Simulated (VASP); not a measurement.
# Sb2PtAu2 (Ibam) in VASP: single point with PBEsol

Aim: the single point of Sb2PtAu2 with PBEsol.

Everything below comes from runs of VASP 6.6.1. Logs are shortened: lines on timing, memory, paths and dates and some standing lists are left out, and cuts for length are marked.

**1. The cell of the first run**

Symmetry: Ibam, No. 72, orthorhombic system. Conventional cell: a = 6.442 Å, b = 11.310 Å, c = 5.740 Å, α = 90.00°, β = 90.00°, γ = 90.00°. Within 3.8 Å of Sb (site symmetry m) lie 6 Au at 2.71 to 3.77 Å and 2 Pt at 2.71 Å and 2 Sb at 3.72 Å. Within 3.6 Å of Pt (site symmetry 222) lie 4 Sb at 2.71 Å and 2 Pt at 2.87 Å and 4 Au at 2.89 Å. Au (site symmetry m) has 5 Sb at 2.71 to 2.98 Å and 2 Pt at 2.89 Å and 3 Au at 3.36 to 3.59 Å within 3.6 Å.

**2. Single point, PBEsol**

File INCAR:

```
  ALGO = Normal
  EDIFF = 1E-6
  ENCUT = 500
  GGA = PS
  GGA_COMPAT = False
  ISIF = 2
  ISMEAR = -1
  LASPH = True
  LCHARG = False
  LREAL = False
  LWAVE = False
  NBANDS = 53
  NELM = 120
  PREC = Accurate
  SIGMA = 0.03
```

File KPOINTS:

```
k-points
0
Gamma
  6 6 6
```

File POSCAR:

```
Sb2PtAu2
1.0
   -3.2207868820      5.6550867225      2.8698858221
    3.2207868820     -5.6550867225      2.8698858221
    3.2207868820      5.6550867225     -2.8698858221
Sb Pt Au
4 2 4
Direct
    0.1452292688      0.2501211505      0.3953504193
    0.8547707312      0.7498788495      0.6046495807
    0.3547707312      0.7501211505      0.1048918816
    0.6452292688      0.2498788495      0.8951081184
    0.2500000000      0.7500000000      0.5000000000
    0.7500000000      0.2500000000      0.5000000000
    0.6141292469      0.6668645211      0.2809937680
    0.8858707531      0.1668645211      0.0527352742
    0.1141292469      0.8331354789      0.9472647258
    0.3858707531      0.3331354789      0.7190062320
```

Potentials or basis: VASP PAW PBE potentials, release 64 (Sb, Pt, Au).

Run with:

```sh
$ cat potpaw_PBE.64/Sb/POTCAR potpaw_PBE.64/Pt/POTCAR potpaw_PBE.64/Au/POTCAR > POTCAR
$ mpirun -np 1 vasp_std > vasp.out
```

OUTCAR:

```text
EDIFF = 1E-6
   ENCUT = 500
   GGA = PS
   ISIF = 2
   ISMEAR = -1
   LASPH = True
   LREAL = False
   NELM = 120
   PREC = Accurate

 ion  position               nearest neighbor table
   1  0.145  0.250  0.395-   9 2.71   5 2.71   6 2.71  10 2.77   7 2.94   7 2.94   8 2.98   2 3.72
                             2 3.72
   2  0.855  0.750  0.605-   8 2.71   6 2.71   5 2.71   7 2.77  10 2.94  10 2.94   9 2.98   1 3.72
                             1 3.72
   3  0.355  0.750  0.105-  10 2.71   6 2.71   5 2.71   9 2.77   8 2.94   8 2.94   7 2.98   4 3.72
                             4 3.72
   4  0.645  0.250  0.895-   7 2.71   5 2.71   6 2.71   8 2.77   9 2.94   9 2.94  10 2.98   3 3.72
                             3 3.72
   5  0.250  0.750  0.500-   1 2.71   2 2.71   4 2.71   3 2.71   6 2.87   6 2.87  10 2.89   9 2.89
                             8 2.89   7 2.89
   6  0.750  0.250  0.500-   2 2.71   1 2.71   3 2.71   4 2.71   5 2.87   5 2.87   7 2.89  10 2.89
                             9 2.89   8 2.89
   7  0.614  0.667  0.281-   4 2.71   2 2.77   6 2.89   5 2.89   1 2.94   1 2.94   3 2.98  10 3.36
                             9 3.59   9 3.59
   8  0.886  0.167  0.053-   2 2.71   4 2.77   5 2.89   6 2.89   3 2.94   3 2.94   1 2.98   9 3.36
                            10 3.59  10 3.59
   9  0.114  0.833  0.947-   1 2.71   3 2.77   5 2.89   6 2.89   4 2.94   4 2.94   2 2.98   8 3.36
                             7 3.59   7 3.59
  10  0.386  0.333  0.719-   3 2.71   1 2.77   5 2.89   6 2.89   2 2.94   2 2.94   4 2.98   7 3.36
                             8 3.59   8 3.59

  LATTYP: Found a body centered orthorhombic cell.
 ALAT       =     5.7397716442
 B/A-ratio  =     1.1222700420
 C/A-ratio  =     1.9704918847

  Lattice vectors:

 A1 = (   3.2207868820,   5.6550867225,  -2.8698858221)
 A2 = (  -3.2207868820,   5.6550867225,   2.8698858221)
 A3 = (   3.2207868820,  -5.6550867225,   2.8698858221)

Analysis of symmetry for initial positions (statically):
=====================================================================
 Subroutine PRICEL returns:
 Original cell was already a primitive cell.

 Routine SETGRP: Setting up the symmetry group for a
 body centered orthorhombic supercell.

 Subroutine GETGRP returns: Found  8 space group operations
 (whereof  4 operations were pure point group operations)
 out of a pool of  8 trial point group operations.

The static configuration has the point symmetry C_2h.
 The point group associated with its full space group is D_2h.

Analysis of symmetry for dynamics (positions and initial velocities):
=====================================================================
 Subroutine PRICEL returns:
 Original cell was already a primitive cell.

 Routine SETGRP: Setting up the symmetry group for a
 body centered orthorhombic supercell.

 Subroutine GETGRP returns: Found  8 space group operations
 (whereof  4 operations were pure point group operations)
 out of a pool of  8 trial point group operations.

The dynamic configuration has the point symmetry C_2h.
 The point group associated with its full space group is D_2h.

 Subroutine INISYM returns: Found  8 space group operations
 (whereof  4 operations are pure point group operations),
 and found     1 'primitive' translations

----------------------------------------------------------------------------------------

                                     Primitive cell

  volume of cell :     209.0864

  direct lattice vectors                    reciprocal lattice vectors
    -3.220786882  5.655086723  2.869885822     0.000000000  0.088415974  0.174222959
     3.220786882 -5.655086723  2.869885822     0.155241566  0.000000000  0.174222959
     3.220786882  5.655086723 -2.869885822     0.155241566  0.088415974  0.000000000

  length of vectors
     7.112644980  7.112644980  7.112644980     0.195374061  0.233352916  0.178654214

  position of ions in fractional coordinates (direct lattice)
     0.145229269  0.250121151  0.395350419
     0.854770731  0.749878849  0.604649581
     0.354770731  0.750121151  0.104891882
     0.645229269  0.249878849  0.895108118
     0.250000000  0.750000000  0.500000000
     0.750000000  0.250000000  0.500000000
     0.614129247  0.666864521  0.280993768
     0.885870753  0.166864521  0.052735274
     0.114129247  0.833135479  0.947264726
     0.385870753  0.333135479  0.719006232

  ion indices of the primitive-cell ions
   primitive index   ion index
                 1           1
                 2           2
                 3           3
                 4           4
                 5           5
                 6           6
                 7           7
                 8           8
                 9           9
                10          10

----------------------------------------------------------------------------------------

 KPOINTS: k-points

Automatic generation of k-mesh.
 Grid dimensions read from file:
 generate k-points for:    6    6    6

 Generating k-lattice:

  Cartesian coordinates                     Fractional coordinates (reciprocal lattice)
     0.000000000  0.014735996  0.029037160     0.166666667  0.000000000  0.000000000
     0.025873594  0.000000000  0.029037160     0.000000000  0.166666667 -0.000000000
     0.025873594  0.014735996  0.000000000     0.000000000 -0.000000000  0.166666667

  Length of vectors
     0.032562344  0.038892153  0.029775702

  Shift w.r.t. Gamma in fractional coordinates (k-lattice)
     0.000000000  0.000000000  0.000000000

 Subroutine IBZKPT returns following result:
 ===========================================

 Found     46 irreducible k-points:

 Following reciprocal coordinates:
            Coordinates               Weight
  0.000000  0.000000  0.000000      1.000000
  0.166667  0.000000  0.000000      4.000000
  0.333333  0.000000  0.000000      4.000000
  0.500000  0.000000 -0.000000      2.000000
  0.000000  0.166667  0.000000      4.000000
  0.166667  0.166667  0.000000      8.000000
[... 16 lines left out ...]
 -0.166667  0.166667  0.166667      2.000000
  0.166667  0.333333  0.166667      4.000000
 [... further k-points ...]
   k-points           NKPTS =     46   k-points in BZ     NKDIM =     46   number of bands    NBANDS=     53
   number of dos      NEDOS =    301   number of ions     NIONS =     10
   total plane-waves  NPLWV = 157464
   dimension x,y,z NGX =    54 NGY =   54 NGZ =   54
   dimension x,y,z NGXF=   108 NGYF=  108 NGZF=  108
   ions per type =               4   2   4
   NGX,Y,Z   is equivalent  to a cutoff of  12.62, 12.62, 12.62 a.u.
   NGXF,Y,Z  is equivalent  to a cutoff of  25.24, 25.24, 25.24 a.u.
 SYSTEM =  unknown system
   PREC   = accura    normal or accurate (medium, high low for compatibility)
   ISTART =      0    job   : 0-new  1-cont  2-samecut
   ICHARG =      2    charge: 1-file 2-atom 10-const
   ISPIN  =      1    spin polarized calculation?
   LNONCOLLINEAR =      F non collinear calculations
   LSORBIT =      F    spin-orbit coupling
   LASPH  =      T    aspherical Exc in radial PAW
   ENCUT  =  500.0 eV  36.75 Ry    6.06 a.u.  12.97 12.97 12.97*2*pi/ulx,y,z
   NELM   =    120;   NELMIN=  2; NELMDL= -5     # of ELM steps
   EDIFF  = 0.1E-05   stopping-criterion for ELM
   LREAL  =      F    real-space projection
   EDIFFG = 0.1E-04   stopping-criterion for IOM
   NSW    =      0    number of steps for IOM
   IBRION =     -1    ionic relax: 0-MD 1-quasi-New 2-CG
   NFREE  =      0    steps in history (QN), initial steepest desc. (CG)
   ISIF   =      2    stress and relaxation
   ISYM   =      2    0-nonsym 1-usesym 2-fastsym
   POTIM  = 0.5000    time-step for ionic-motion
   TEBEG  =    0.0;   TEEND  =   0.0 temperature during run
   PSTRESS=    0.0 pullay stress
   NELECT =      84.0000    total number of electrons
   NUPDOWN=      -1.0000    fix difference up-down
   EMIN   =  10.00;   EMAX   =-10.00  energy-range for DOS
   EFERMI =   0.00;   METHOD = LEGACY
   ISMEAR =    -1;   SIGMA  =   0.03  broadening in eV -4-tet -1-fermi 0-gaus
   EFERMI_NEDOS =   21; number of points for ismear=-14 and -15
   IALGO  =     38    algorithm
   IMIX   =      4    mixing-type and parameters
     AMIX     =   0.40;   BMIX     =  1.00
     AMIX_MAG =   1.60;   BMIX_MAG =  1.00
  volume/ion in A,a.u.               =      20.91       141.10
  Fermi-wavevector in a.u.,A,eV,Ry     =   1.207979  2.282749 19.853794  1.459213
  Thomas-Fermi vector in A             =   2.343600
   LORBIT       =      0    0 simple, 1 ext, 2 COOP (PROOUT), +10 PAW based schemes
   GGA     = PS    functional components
   LHFCALC =     F    Hartree Fock is set to
   AEXX    =    0.0000 exact exchange contribution
   IVDW    =     0    specifies the selected vdW correction
   LEPSILON=     F    determine dielectric tensor
   LRPA    =     F    only Hartree local field effects (RPA)
 non-spin polarized calculation
  energy-cutoff  :      500.00
  volume of cell :      209.09
 maximum number of plane-waves:      5341
 NGX is ok and might be reduce to    54
   NGX = 25   NGY = 25   NGZ = 25

 number of electron      84.0000001 magnetization

 Free energy of the ion-electron system (eV)
  ---------------------------------------------------
  ext. energy  EPLUGINS =         0.00000000
  ---------------------------------------------------
  free energy    TOTEN  =       -49.38692569 eV

  energy without entropy =      -49.37375118  energy(sigma->0) =      -49.38033844

 E-fermi :   8.9480     XC(G=0): -11.4866

 val. band max:        8.9362292411   @ k =   0.3333  -0.1667   0.1667
 cond. band min:       8.9513152466   @ k =   0.3333   0.0000   0.0000
 fundamental gap:      0.0150860054
 Fermi energy:         8.9480486519

 k-point     1 :       0.0000    0.0000    0.0000
  band No.  band energies     occupation
      1      -3.3094      2.00000
      2      -1.2708      2.00000
      3      -1.1311      2.00000
      4      -1.0712      2.00000
      5       1.9872      2.00000
      6       2.4069      2.00000
[... 45 lines left out ...]
     52      15.0574      0.00000
     53      15.0667      0.00000
[... 1286 lines left out ...]
     52      13.0447      0.00000
     53      13.5311      0.00000

 [... further k-points ...]

------------------------ aborting loop because EDIFF is reached ----------------------------------------

  FORCE on cell =-STRESS in cart. coord.  units (eV):
  Direction    XX          YY          ZZ          XY          YZ          ZX
  --------------------------------------------------------------------------------------
  -------------------------------------------------------------------------------------
  Total       -0.3120213     -0.3494260     -0.2967249      0.0000000      0.0000000      0.0000000
  in kB       -2.3909417     -2.6775644     -2.2737291      0.0000000      0.0000000      0.0000000
  external PRESSURE =      -2.4474117 kB  Pullay stress =       0.0000000 kB

 VOLUME and BASIS-vectors are now :
 -----------------------------------------------------------------------------
  energy-cutoff  :      500.00
  volume of cell :      209.09
      direct lattice vectors                 reciprocal lattice vectors
    -3.220786882  5.655086723  2.869885822     0.000000000  0.088415974  0.174222959
     3.220786882 -5.655086723  2.869885822     0.155241566  0.000000000  0.174222959
     3.220786882  5.655086723 -2.869885822     0.155241566  0.088415974  0.000000000

 POSITION                                       TOTAL-FORCE (eV/Angst)
 -----------------------------------------------------------------------------------
      1.61117      1.64257      0.00000        -0.005151      0.004640     -0.000000
      1.60961      4.01252      2.86989         0.005151     -0.004640      0.000000
      1.61117     -1.64257      2.86989        -0.005151     -0.004640     -0.000000
      1.60961      7.29765     -0.00000         0.005151      0.004640      0.000000
      3.22079      0.00000      1.43494         0.000000     -0.000000      0.000000
      0.00000      5.65509      1.43494         0.000000     -0.000000      0.000000
      1.07487      1.29082      2.86989         0.000401      0.010736      0.000000
     -2.14592      4.36427      2.86989         0.000401     -0.010736     -0.000000
      5.36670      1.29082      0.00000        -0.000401      0.010736      0.000000
      2.14592      4.36427      0.00000        -0.000401     -0.010736     -0.000000
 -----------------------------------------------------------------------------------
    total drift:                               -0.000000      0.000000      0.000000

  FREE ENERGIE OF THE ION-ELECTRON SYSTEM (eV)
  ---------------------------------------------------
  free  energy   TOTEN  =       -49.3869256931 eV

  energy  without entropy=      -49.3737511770  energy(sigma->0) =      -49.38033844
```

Wall time 21 min (1 thread of Intel Xeon 8259CL, shared host); peak memory 0.67 GiB.

What came out:

```
Free energy            : -49.3869 eV
Pressure               : -0.2 GPa
Largest force          : 0.011 eV/Å
Band gap on the k mesh : zero (bands 42 and 43 overlap by 1.76 eV)
```

Forces on the atoms (eV/Å):
```
Sb  -0.005  0.005  0.000
Sb   0.005 -0.005  0.000
Sb  -0.005 -0.005  0.000
Sb   0.005  0.005  0.000
Pt   0.000  0.000  0.000
Pt   0.000  0.000  0.000
Au   0.000  0.011  0.000
Au   0.000 -0.011  0.000
Au   0.000  0.011  0.000
Au   0.000 -0.011  0.000
```

Caveat: the PAW data sets were made with another functional, which shifts forces and pressure a little; spin-orbit coupling is left out, which moves the levels of the heavy elements.
